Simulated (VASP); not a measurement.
# LiCa4F8 (a cell with a defect) in VASP: notebook, part 2 of 2

VASP 6.6.1. Earlier steps stand in the parts before.

**3. Single point, PBE**

INCAR

```
PREC     = Accurate       # precision mode
ENCUT    = 650            # plane-wave cutoff, eV
EDIFF    = 1E-6           # SCF threshold, eV
ISMEAR   = -1             # smearing method
SIGMA    = 0.05           # smearing width, eV
LREAL    = False          # projectors in reciprocal space
LASPH    = True           # aspherical terms in the spheres
NELM     = 120            # most SCF steps
ALGO     = Normal         # electronic algorithm
ISIF     = 2              # what is computed and relaxed
LWAVE    = False          # write WAVECAR
LCHARG   = False          # write CHGCAR
GGA      = PE             # functional
NELECT   = 98.0         
NBANDS   = 62             # bands
GGA_COMPAT= False
```

KPOINTS

```
regular mesh
0
Gamma
  2 2 2
```

POSCAR

```
LiCa4F8
1.0
    5.2991000000      0.0000000000      0.0000000000
    0.0000000000      5.2991000000      0.0000000000
    0.0000000000      0.0000000000      5.2991000000
Ca F Li
4 8 1
Direct
   -0.0173048253      0.0250608594     -0.0574248457
    0.4755147100      0.4826857391     -0.0425732672
    0.4567001944     -0.0104546055      0.4528127418
   -0.0107188013      0.4805910438      0.4434904040
    0.2871997132      0.2463437187      0.2116208413
    0.7294634938      0.7263497575      0.7652242834
    0.6724538129      0.6909852616      0.2612519107
    0.2445320904      0.2868411617      0.7017795475
    0.6933064105      0.2317752071      0.7526561114
    0.1942027892      0.7758864713      0.1762940877
    0.2299824498      0.7432582891      0.7009303467
    0.7399180993      0.2300579344      0.2121492329
    0.5064256194      0.4815912136      0.4849314034
```

Potentials or basis: VASP PAW PBE potentials, release 64 (Ca_sv, F, Li_sv).

On the command line:

```console
$ cat potpaw_PBE.64/Ca_sv/POTCAR potpaw_PBE.64/F/POTCAR potpaw_PBE.64/Li_sv/POTCAR > POTCAR
$ mpirun -np 1 vasp_std > vasp.out
```

OUTCAR:

```text
PREC = Accurate
   ENCUT = 650
   EDIFF = 1E-6
   ISMEAR = -1
   LREAL = False
   LASPH = True
   NELM = 120
   ISIF = 2
   GGA = PE
   NELECT = 98.0

 ion  position               nearest neighbor table
   1  0.983  0.025  0.943-  10 2.13   9 2.14  12 2.21   6 2.28   8 2.34  11 2.36   5 2.45
   2  0.476  0.483  0.957-   9 2.07   5 2.09   8 2.10   6 2.12   7 2.21  11 2.33  12 2.36  10 2.45
                            13 2.51  13 2.80
   3  0.457  0.990  0.453-   5 2.07   7 2.20  11 2.21  10 2.32   8 2.34  12 2.35   9 2.40  13 2.63
                            13 2.71
   4  0.989  0.481  0.443-   8 2.18   7 2.23  12 2.24  11 2.33   5 2.35  10 2.37  13 2.57  13 2.75

   5  0.287  0.246  0.212-   3 2.07   2 2.09  13 2.24   4 2.35   1 2.45
   6  0.729  0.726  0.765-   2 2.12   1 2.28
   7  0.672  0.691  0.261-  13 1.85   3 2.20   2 2.21   4 2.23
   8  0.245  0.287  0.702-  13 2.08   2 2.10   4 2.18   1 2.34   3 2.34
   9  0.693  0.232  0.753-   2 2.07   1 2.14  13 2.18   3 2.40
  10  0.194  0.776  0.176-   1 2.13   3 2.32   4 2.37   2 2.45
  11  0.230  0.743  0.701-   3 2.21   4 2.33   2 2.33   1 2.36
  12  0.740  0.230  0.212-   1 2.21   4 2.24   3 2.35   2 2.36
  13  0.506  0.482  0.485-   7 1.85   8 2.08   9 2.18   5 2.24   2 2.51   4 2.57   3 2.63   3 2.71
                             4 2.75   2 2.80

  LATTYP: Found a simple cubic cell.
 ALAT       =     5.2991000000

  Lattice vectors:

 A1 = (   5.2991000000,   0.0000000000,   0.0000000000)
 A2 = (   0.0000000000,   5.2991000000,   0.0000000000)
 A3 = (   0.0000000000,   0.0000000000,   5.2991000000)

Analysis of symmetry for initial positions (statically):
=====================================================================
 Subroutine PRICEL returns:
 Original cell was already a primitive cell.

 Routine SETGRP: Setting up the symmetry group for a
 simple cubic supercell.

 Subroutine GETGRP returns: Found  1 space group operations
 (whereof  1 operations were pure point group operations)
 out of a pool of 48 trial point group operations.

The static configuration has the point symmetry C_1 .

Analysis of symmetry for dynamics (positions and initial velocities):
=====================================================================
 Subroutine PRICEL returns:
 Original cell was already a primitive cell.

 Routine SETGRP: Setting up the symmetry group for a
 simple cubic supercell.

 Subroutine GETGRP returns: Found  1 space group operations
 (whereof  1 operations were pure point group operations)
 out of a pool of 48 trial point group operations.

The dynamic configuration has the point symmetry C_1 .

 Subroutine INISYM returns: Found  1 space group operations
 (whereof  1 operations are pure point group operations),
 and found     1 'primitive' translations

----------------------------------------------------------------------------------------

                                     Primitive cell

  volume of cell :     148.8012

  direct lattice vectors                    reciprocal lattice vectors
     5.299100000  0.000000000  0.000000000     0.188711291  0.000000000  0.000000000
     0.000000000  5.299100000  0.000000000     0.000000000  0.188711291  0.000000000
[... 75 lines left out ...]
   dimension x,y,z NGX =    48 NGY =   48 NGZ =   48
   dimension x,y,z NGXF=    96 NGYF=   96 NGZF=   96
   ions per type =               4   8   1
   NGX,Y,Z   is equivalent  to a cutoff of  15.06, 15.06, 15.06 a.u.
   NGXF,Y,Z  is equivalent  to a cutoff of  30.12, 30.12, 30.12 a.u.
 SYSTEM =  unknown system
   PREC   = accura    normal or accurate (medium, high low for compatibility)
   ISTART =      0    job   : 0-new  1-cont  2-samecut
   ICHARG =      2    charge: 1-file 2-atom 10-const
   ISPIN  =      1    spin polarized calculation?
   LNONCOLLINEAR =      F non collinear calculations
   LSORBIT =      F    spin-orbit coupling
   LASPH  =      T    aspherical Exc in radial PAW
   ENCUT  =  650.0 eV  47.77 Ry    6.91 a.u.  11.02 11.02 11.02*2*pi/ulx,y,z
   NELM   =    120;   NELMIN=  2; NELMDL= -5     # of ELM steps
   EDIFF  = 0.1E-05   stopping-criterion for ELM
   LREAL  =      F    real-space projection
   EDIFFG = 0.1E-04   stopping-criterion for IOM
   NSW    =      0    number of steps for IOM
   IBRION =     -1    ionic relax: 0-MD 1-quasi-New 2-CG
   NFREE  =      0    steps in history (QN), initial steepest desc. (CG)
   ISIF   =      2    stress and relaxation
   ISYM   =      2    0-nonsym 1-usesym 2-fastsym
   POTIM  = 0.5000    time-step for ionic-motion
   TEBEG  =    0.0;   TEEND  =   0.0 temperature during run
   PSTRESS=    0.0 pullay stress
   NELECT =      98.0000    total number of electrons
   NUPDOWN=      -1.0000    fix difference up-down
   EMIN   =  10.00;   EMAX   =-10.00  energy-range for DOS
   EFERMI =   0.00;   METHOD = LEGACY
   ISMEAR =    -1;   SIGMA  =   0.05  broadening in eV -4-tet -1-fermi 0-gaus
   EFERMI_NEDOS =   21; number of points for ismear=-14 and -15
   IALGO  =     38    algorithm
   IMIX   =      4    mixing-type and parameters
     AMIX     =   0.40;   BMIX     =  1.00
     AMIX_MAG =   1.60;   BMIX_MAG =  1.00
  volume/ion in A,a.u.               =      11.45        77.24
  Fermi-wavevector in a.u.,A,eV,Ry     =   1.424344  2.691619 27.602880  2.028754
  Thomas-Fermi vector in A             =   2.544845
   LORBIT       =      0    0 simple, 1 ext, 2 COOP (PROOUT), +10 PAW based schemes
   GGA     = PE    functional components
   LHFCALC =     F    Hartree Fock is set to
   AEXX    =    0.0000 exact exchange contribution
   IVDW    =     0    specifies the selected vdW correction
   LEPSILON=     F    determine dielectric tensor
   LRPA    =     F    only Hartree local field effects (RPA)
 non-spin polarized calculation
  energy-cutoff  :      650.00
  volume of cell :      148.80
 maximum number of plane-waves:      5622
 NGX is ok and might be reduce to    48

 number of electron      98.0000005 magnetization

 Free energy of the ion-electron system (eV)
  ---------------------------------------------------
  ext. energy  EPLUGINS =         0.00000000
  ---------------------------------------------------
  free energy    TOTEN  =       -73.01138436 eV

  energy without entropy =      -73.01138436  energy(sigma->0) =      -73.01138436

 E-fermi :   1.3584     XC(G=0): -10.1992

 val. band max:        0.1906826287   @ k =   0.0000   0.0000   0.0000
 cond. band min:       7.5653791885   @ k =   0.0000   0.0000   0.0000
 fundamental gap:      7.3746965598
 Fermi energy:         1.3583736565

 k-point     1 :       0.0000    0.0000    0.0000
  band No.  band energies     occupation
      1     -43.2200      2.00000
      2     -36.0171      2.00000
      3     -35.5169      2.00000
      4     -35.3141      2.00000
      5     -34.7500      2.00000
      6     -21.3273      2.00000
[... 501 lines left out ...]
     60      10.3373      0.00000
     61      10.4954      0.00000
 [bands above 61 left out]

------------------------ aborting loop because EDIFF is reached ----------------------------------------

  FORCE on cell =-STRESS in cart. coord.  units (eV):
  Direction    XX          YY          ZZ          XY          YZ          ZX
  --------------------------------------------------------------------------------------
  -------------------------------------------------------------------------------------
  Total       12.2840806     11.9712246     10.9360790     -1.6943428     -1.8555553      1.5388833
  in kB      132.2655968    128.8970015    117.7513447    -18.2433887    -19.9792021     16.5695198
  external PRESSURE =     126.3046477 kB  Pullay stress =       0.0000000 kB

 VOLUME and BASIS-vectors are now :
 -----------------------------------------------------------------------------
  energy-cutoff  :      650.00
  volume of cell :      148.80
      direct lattice vectors                 reciprocal lattice vectors
     5.299100000  0.000000000  0.000000000     0.188711291  0.000000000  0.000000000
     0.000000000  5.299100000  0.000000000     0.000000000  0.188711291  0.000000000
     0.000000000  0.000000000  5.299100000     0.000000000  0.000000000  0.188711291

 POSITION                                       TOTAL-FORCE (eV/Angst)
 -----------------------------------------------------------------------------------
      5.20740      0.13280      4.99480         0.252409     -0.953143     -0.050203
      2.51980      2.55780      5.07350        -0.108748      2.174415      1.451416
      2.42010      5.24370      2.39950         1.007916     -0.997617      0.849268
      5.24230      2.54670      2.35010        -0.172967      1.086492      0.034815
      1.52190      1.30540      1.12140        -1.980588      0.836861      0.456231
      3.86550      3.84900      4.05500         0.459403      0.266919     -1.374308
      3.56340      3.66160      1.38440         0.149365      0.248155      0.675722
      1.29580      1.52000      3.71880        -0.965509     -1.306245     -0.901693
      3.67390      1.22820      3.98840         0.728223     -0.135414     -2.702832
      1.02910      4.11150      0.93420         0.161527     -1.188197      1.198173
      1.21870      3.93860      3.71430         0.105707      0.169186     -0.800383
      3.92090      1.21910      1.12420         0.453907     -0.224075      1.156592
      2.68360      2.55200      2.56970        -0.090645      0.022663      0.007202
 -----------------------------------------------------------------------------------
    total drift:                                0.000052      0.000307      0.000486

  FREE ENERGIE OF THE ION-ELECTRON SYSTEM (eV)
  ---------------------------------------------------
  free  energy   TOTEN  =       -73.0113843604 eV

  energy  without entropy=      -73.0113843604  energy(sigma->0) =      -73.01138436
```

It took 2.9 min on 1 thread of Intel Xeon (Emerald Rapids), shared host; peak memory 0.36 GiB.

What came out:

| Item | Value |
| --- | --- |
| Free energy | -73.0114 eV |
| Largest force | 2.802 eV/Å |

Forces in eV/Å, atoms in the order of the input:
```
Ca   0.252 -0.953 -0.050
Ca  -0.109  2.174  1.451
Ca   1.008 -0.998  0.849
Ca  -0.173  1.086  0.035
F   -1.981  0.837  0.456
F    0.459  0.267 -1.374
F    0.149  0.248  0.676
F   -0.966 -1.306 -0.902
F    0.728 -0.135 -2.703
F    0.162 -1.188  1.198
F    0.106  0.169 -0.800
F    0.454 -0.224  1.157
Li  -0.091  0.023  0.007
```

Levels at points of the mesh, in eV from the Fermi level:
| k point | band 46 | band 47 | band 48 | band 49 | band 50 | band 51 | band 52 | band 53 |
| --- | --- | --- | --- | --- | --- | --- | --- | --- |
| (0.00, 0.00, 0.00) | -1.51 | -1.48 | -1.35 | -1.17 | 6.21 | 6.69 | 7.06 | 7.56 |
| (0.50, 0.00, 0.00) | -1.72 | -1.43 | -1.39 | -1.34 | 6.66 | 7.00 | 7.45 | 7.83 |
| (0.00, 0.50, 0.00) | -1.68 | -1.43 | -1.38 | -1.25 | 6.90 | 7.09 | 7.46 | 7.56 |
| (0.00, 0.00, 0.50) | -1.76 | -1.68 | -1.53 | -1.18 | 6.78 | 7.30 | 7.79 | 7.95 |
| (0.50, 0.50, 0.00) | -1.96 | -1.78 | -1.42 | -1.37 | 6.67 | 7.23 | 7.57 | 7.82 |
| (0.00, 0.50, 0.50) | -1.90 | -1.82 | -1.67 | -1.28 | 7.15 | 7.39 | 7.57 | 7.77 |
| (0.50, 0.00, 0.50) | -1.81 | -1.75 | -1.72 | -1.40 | 6.75 | 7.26 | 7.81 | 7.94 |
| (0.50, 0.50, 0.50) | -2.00 | -1.93 | -1.90 | -1.76 | 6.73 | 7.59 | 7.98 | 8.06 |

Caveat: the k points lie up to 0.59 Å⁻¹ apart; the cell carries a net charge on a neutralising background, which shifts energy and pressure; the cell is charged against a uniform background, so pressure and absolute levels hang on convention.

**4. Single point, PBE**

INCAR

```
PREC = Accurate
ENCUT = 650
EDIFF = 1E-6
ISMEAR = -1
SIGMA = 0.05
LREAL = False
LASPH = True
NELM = 120
ALGO = Normal
ISIF = 2
LWAVE = False
LCHARG = True
GGA = PE
LELF = True
LVHAR = True
NELECT = 98.0
NBANDS = 62
GGA_COMPAT = False
```

KPOINTS is that of step 3.

POSCAR

```
LiCa4F8
1.0
    5.2991000000      0.0000000000      0.0000000000
    0.0000000000      5.2991000000      0.0000000000
    0.0000000000      0.0000000000      5.2991000000
Ca F Li
4 8 1
Direct
   -0.0282878225      0.0485176728     -0.0892226982
    0.4507935310      0.5477533921     -0.1008095714
    0.4827046102      0.0322885018      0.3998414825
   -0.0137193108      0.5017455794      0.3677983054
    0.2139608613      0.2811609519      0.1443830084
    0.6771715952      0.7217074598      0.5629069087
    0.7656771905      0.7101583288      0.1128304806
    0.2825196732      0.2553263762      0.6593761205
    0.7542790285      0.2710082844      0.6138023438
    0.3035609821      0.7643373403      0.1687078938
    0.1666886830      0.7859636542      0.6476005359
    0.7029495575      0.2681587439      0.1529882433
    0.4822894454      0.4887245004      0.4101639901
```

On the command line:

```console
$ cat potpaw_PBE.64/Ca_sv/POTCAR potpaw_PBE.64/F/POTCAR potpaw_PBE.64/Li_sv/POTCAR > POTCAR
$ mpirun -np 1 vasp_std > vasp.out
```

It took 2.9 min on 1 thread of Intel Xeon (Emerald Rapids), shared host; peak memory 0.36 GiB.

It converged, with:

| Quantity | Value |
| --- | --- |
| Free energy | -72.9070 eV |
| Largest force | 2.510 eV/Å |

Forces in eV/Å, atoms in the order of the input:
```
Ca  -0.271 -1.067 -0.849
Ca   1.426 -0.887 -1.865
Ca   0.147 -1.357  0.083
Ca  -0.224  1.409  1.776
F    1.225 -0.632 -0.089
F   -0.413  0.059  1.165
F    0.392  1.766 -1.151
F   -0.967  1.146 -0.272
F    0.030 -0.504  1.042
F   -1.927  0.360  0.992
F    0.583 -0.621  0.026
F   -0.361 -0.151 -0.647
Li   0.360  0.479 -0.211
```

Levels at points of the mesh, in eV from the Fermi level:
```tsv
k point	band 45	band 46	band 47	band 48	band 49	band 50	band 51	band 52	band 53	band 54
(0.00, 0.00, 0.00)	-1.67	-1.57	-1.48	-1.37	-1.21	6.41	6.96	7.22	7.80	8.38
(0.50, 0.00, 0.00)	-1.74	-1.61	-1.55	-1.46	-1.23	7.15	7.48	7.63	7.85	8.30
(0.00, 0.50, 0.00)	-1.75	-1.69	-1.56	-1.41	-1.19	7.18	7.44	7.56	8.15	8.19
(0.00, 0.00, 0.50)	-1.60	-1.59	-1.55	-1.40	-1.34	7.20	7.39	7.66	7.96	8.20
(0.50, 0.50, 0.00)	-1.95	-1.87	-1.67	-1.63	-1.27	7.43	7.57	7.73	8.05	8.24
(0.00, 0.50, 0.50)	-1.96	-1.72	-1.62	-1.51	-1.39	7.31	7.64	7.76	8.00	8.05
(0.50, 0.00, 0.50)	-1.93	-1.82	-1.60	-1.50	-1.35	7.44	7.58	7.81	7.97	8.09
(0.50, 0.50, 0.50)	-2.03	-1.91	-1.85	-1.81	-1.50	7.46	7.93	8.05	8.18	8.42
```

Caveat: the k points lie up to 0.59 Å⁻¹ apart; the cell carries a net charge on a neutralising background, which shifts energy and pressure; the cell is charged against a uniform background, so pressure and absolute levels hang on convention.
